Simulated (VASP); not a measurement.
Runs of VASP 6.6.1 on TiO2. The structure is that of space group P-6m2 (No. 187), or close to it. The cells are those of the table. 

```csv
task,spin,cell,k mesh,cutoff (eV),smearing,gap on the mesh (eV),pressure (GPa),moment (μB),relaxed volume (Å³/atom),largest force (eV/Å)
relaxation of cell and atoms,off,"relaxed from a = 2.883, b = 2.883, c = 5.819 Å, angles 90.0, 90.0, 120.0°, 3 atoms",12 × 12 × 6,600,gaussian 0.02 eV,1.03,0.0,-,13.99,-
single point,off,"a = 2.882, b = 2.882, c = 6.021 Å, angles 90.0, 90.0, 120.0°, 3 atoms",12 × 12 × 6,520,gaussian 0.02 eV,1.07,0.6,-,-,0.07
single point,"collinear, ferromagnetic start","a = 3.012, b = 3.012, c = 4.597 Å, angles 90.0, 90.0, 120.0°, 3 atoms",6 × 6 × 4,520,gaussian 0.1 eV,-,-23.5,0.00,-,(a)
single point,"collinear, ferromagnetic start","a = 2.883, b = 2.883, c = 5.819 Å, angles 90.0, 90.0, 120.0°, 3 atoms",6 × 6 × 4,520,gaussian 0.1 eV,1.13,0.6,0.00,-,0.08
relaxation of cell and atoms,"collinear, ferromagnetic start","relaxed from a = 3.012, b = 3.012, c = 4.597 Å, angles 90.0, 90.0, 120.0°, 3 atoms",6 × 6 × 4,600,gaussian 0.1 eV,0.99,0.3,0.00,(b),0.04
```

Alike in all rows: level PBE; potentials or basis VASP PAW PBE potentials, release 64 (Ti_sv, O).

Task: Fill in the values left out.

Result: (a) 3.89; (b) 13.05.

Caveats: some runs use coarse meshes; semilocal functionals often make such compounds metallic where correlation or magnetic order opens a gap, which also shifts bond lengths (some runs); forces of over 1 eV/Å act on the atoms, so gaps and moduli don't describe the material at rest (some runs).

A k mesh can miss the band edges.

Wall-clock times with 3 atoms in the input: PBE single point (3 runs), 15 to 53 s each; PBE cell relaxation (2 runs), 43 s to 3.6 min each. They ran on one MPI rank of Intel Xeon 6975P-C (Granite Rapids). Launch command: `mpirun -np 1 vasp_std > vasp.out`. This isn't a like-for-like benchmark. The hosts were shared, so the times are rough.
